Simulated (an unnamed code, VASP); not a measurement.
## One calculation of Ba7B, two programs

The input INCAR:

```
SYSTEM = Ba7B
PREC = Accurate
ENCUT = 520
EDIFF = 1E-6
ISMEAR = 0
SIGMA = 0.1
LREAL = .FALSE.
LASPH = .TRUE.
NELM = 100
ALGO = Fast
ISIF = 2
LWAVE = .FALSE.
LCHARG = .TRUE.
GGA = PE
LELF = .TRUE.
LVHAR = .TRUE.
NBANDS = 46
```

File KPOINTS:

```
Automatic mesh
0
G
  6 6 6
  0 0 0
```

POSCAR

```
Ba7B
1.0
    0.0000000000      6.4260399277      6.4260399277
    6.4260399277      0.0000000000      6.4260399277
    6.4260399277      6.4260399277      0.0000000000
Ba B
7 1
Direct
    0.7707445811      0.2292554189      0.2292554189
    0.2292554189      0.7707445811      0.7707445811
    0.2292554189      0.7707445811      0.2292554189
    0.7707445811      0.2292554189      0.7707445811
    0.2292554189      0.2292554189      0.7707445811
    0.7707445811      0.7707445811      0.2292554189
    0.5000000000      0.5000000000      0.5000000000
    0.0000000000      0.0000000000      0.0000000000
```

Input for the unnamed code:

```yaml
crystal:
  lattice:
    - [0.0, 6.4260399277, 6.4260399277]
    - [6.4260399277, 0.0, 6.4260399277]
    - [6.4260399277, 6.4260399277, 0.0]
  atoms:
    - { symbol: Ba, position: [0.7707445811, 0.2292554189, 0.2292554189] }
    - { symbol: Ba, position: [0.2292554189, 0.7707445811, 0.7707445811] }
    - { symbol: Ba, position: [0.2292554189, 0.7707445811, 0.2292554189] }
    - { symbol: Ba, position: [0.7707445811, 0.2292554189, 0.7707445811] }
    - { symbol: Ba, position: [0.2292554189, 0.2292554189, 0.7707445811] }
    - { symbol: Ba, position: [0.7707445811, 0.7707445811, 0.2292554189] }
    - { symbol: Ba, position: [0.5, 0.5, 0.5] }
    - { symbol: B, position: [0.0, 0.0, 0.0] }
basis:
  ecutwfc: 420
kpoints:
  mp_grid: { grid: [6, 6, 6] }
  band_path:
    path:
      - [[0.0, 0.0, 0.0], [0.5, 0.0, 0.5], [0.625, 0.25, 0.625]]
      - [[0.375, 0.375, 0.75], [0.0, 0.0, 0.0], [0.5, 0.5, 0.5], [0.5, 0.25, 0.75], [0.5, 0.0, 0.5]]
    npoints: 14
hamiltonian:
  xc: pbe
scf:
  occupations: { method: gaussian, width: 0.1 }
  n_extra_bands: 20
output:
  forces: true
  stress: true
  eigenvalues: true
  populations: true
  dos: { projected: true, de: 0.02, nscf_kmesh: { grid: [8, 8, 8] } }
  bader: true
  write_density: true
  write_potential: true
  elf: true
  volumetric_format: npy
```

Alike in both runs: task single point; functional PBE; k mesh 6 × 6 × 6; occupations gaussian, width 0.1 eV; no spin polarisation.

```csv
,VASP,unnamed code
version,VASP 6.6.1,unnamed code
potentials or method,"VASP PAW PBE potentials, release 64 (Ba_sv, B)","scalar-relativistic, plane waves, PAW"
plane-wave cutoff (eV),520,420
valence electrons in the cell,73,73
```

The unnamed code gave:

| Item | Value |
| --- | --- |
| gap on the k mesh at the Fermi level (eV) | none |
| pressure (GPa) | 0.0 |
| rms of the force components (eV/Å) | 0.001 |

What did VASP give for the same quantities?

gap on the k mesh at the Fermi level (eV): none; pressure (GPa): 0.2; rms of the force components (eV/Å): 0.004.

Atom by atom the forces differ by 0.004 eV/Å (rms over components). A gap of «none» marks a metal or a gap that the smearing closes.

Neither program's run includes spin-orbit coupling.

Cost of the runs:

|  | unnamed code | VASP |
| --- | --- | --- |
| wall time | 137 s | not given |
| run on | 1 thread | 1 core |
| processor | Intel Xeon Platinum 8581C (Emerald Rapids) | Intel Xeon Platinum 8259CL (Skylake/Cascade Lake) |
| launch command | `dft run input.yaml --threads 1 --pin off --max-ram 2560MiB --backend cpu --events-out ev --progress --plain --runs-dir out` | `mpirun -np 1 vasp_std > vasp.out` |

Each run was timed once on a shared host, so it is rough. A run may also have computed things that aren't shown. The unnamed code was a development build. These times show the scale of the cost.
